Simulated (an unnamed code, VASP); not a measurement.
## W in VASP and in the unnamed code

File POSCAR:

```
W
1.0
    0.0000000000      0.0000000000      3.2661851600
    3.2661851600      0.0000000000      0.0000000000
    0.0000000000      3.2661851600      0.0000000000
W
2
Direct
    0.0000000000      0.0000000000      0.0000000000
    0.5000000000      0.5000000000      0.5000000000
```

Contents of INCAR.step1:

```
SYSTEM = W
PREC     = Accurate       ! precision mode
ENCUT    = 550            ! plane-wave cutoff, eV
ISMEAR   = -1             ! smearing method
SIGMA    = 0.1            ! smearing width, eV
LREAL    = .False.        ! projectors in reciprocal space
LASPH    = .True.         ! aspherical terms in the spheres
NELM     = 120            ! most SCF steps
NBANDS   = 21             ! bands
GGA      = PE             ! functional
ALGO     = Normal         ! electronic algorithm
EDIFF    = 1E-5           ! SCF threshold, eV
LWAVE    = .True.         ! write WAVECAR
LCHARG   = .False.        ! write CHGCAR
GGA_COMPAT= .False.
```

The input INCAR.step2:

```
SYSTEM = W
PREC     = Accurate       ! precision mode
ENCUT    = 550            ! plane-wave cutoff, eV
EDIFF    = 1E-6           ! SCF threshold, eV
ISMEAR   = -1             ! smearing method
SIGMA    = 0.1            ! smearing width, eV
LREAL    = .False.        ! projectors in reciprocal space
LASPH    = .True.         ! aspherical terms in the spheres
NELM     = 120            ! most SCF steps
ALGO     = Normal         ! electronic algorithm
ISIF     = 2              ! what is computed and relaxed
LWAVE    = .False.        ! write WAVECAR
LCHARG   = .True.         ! write CHGCAR
METAGGA  = R2SCAN         ! meta-GGA
LMIXTAU  = .True.       
LELF     = .True.         ! ELF
LVHAR    = .True.       
NBANDS   = 21             ! bands
ISTART   = 1            
GGA_COMPAT= .False.
```

Contents of KPOINTS:

```
Automatic mesh
0
Gamma
  6 6 6
  0 0 0
```

Input for the unnamed code:

```yaml
crystal:
  lattice:
    - [0.0, 0.0, 3.26618516]
    - [3.26618516, 0.0, 0.0]
    - [0.0, 3.26618516, 0.0]
  atoms:
    - { symbol: W, position: [0.0, 0.0, 0.0] }
    - { symbol: W, position: [0.5, 0.5, 0.5] }
  symmetry: { tolerance: 0.0003 }
kpoints:
  mp_grid: { grid: [6, 6, 6], shift: [0, 0, 0] }
magnetization:
  spin_polarized: false
scf:
  occupations: { method: fermi_dirac }
hamiltonian:
  pseudopotentials: { kind: paw }
  xc: r2scan
basis:
  ecutwfc: 500
output:
  forces: true
  stress: true
  eigenvalues: true
  write_density: true
  write_potential: true
  elf: true
  volumetric_format: npy
```

Alike in both runs: task single point; functional r2SCAN; k mesh 6 × 6 × 6; no spin polarisation.

|  | VASP | unnamed code |
| --- | --- | --- |
| version | VASP 6.6.1 | unnamed code |
| potentials or method | VASP PAW PBE potentials, release 64 (W_sv) | PAW plane waves |
| plane-wave cutoff (eV) | 550 | 500 |
| occupations | fermi-dirac, width 0.1 eV | fermi-dirac |
| valence electrons in the cell | 28 | 28 |

```tsv
	VASP	unnamed code	unnamed code less VASP
gap on the k mesh at the Fermi level (eV)	none	none	-
pressure (GPa)	-23.7	-24.5	-0.80
```

VASP's potentials were made for PBE, not for r2SCAN. A gap of «none» marks a metal or a gap that the smearing closes.

Spin-orbit coupling is off throughout.

Run times:

|  | VASP | unnamed code |
| --- | --- | --- |
| wall time | not given | 1.6 s |
| run on | 1 core | 1 thread |
| processor | AMD EPYC 7R13 (Zen 3) | AMD EPYC 9R14 (Zen 4) |
| launch command | `mpirun -np 1 vasp_std > vasp.out` | `dft run input.yaml --threads 1 --pin off --max-ram 2560MiB --backend cpu --events-out ev --progress --plain --runs-dir out` |

Each time is that of a single run on a host shared with other jobs, which can slow it. A time includes anything else that the run computed. The unnamed code was a development build. These times show the scale of the cost.
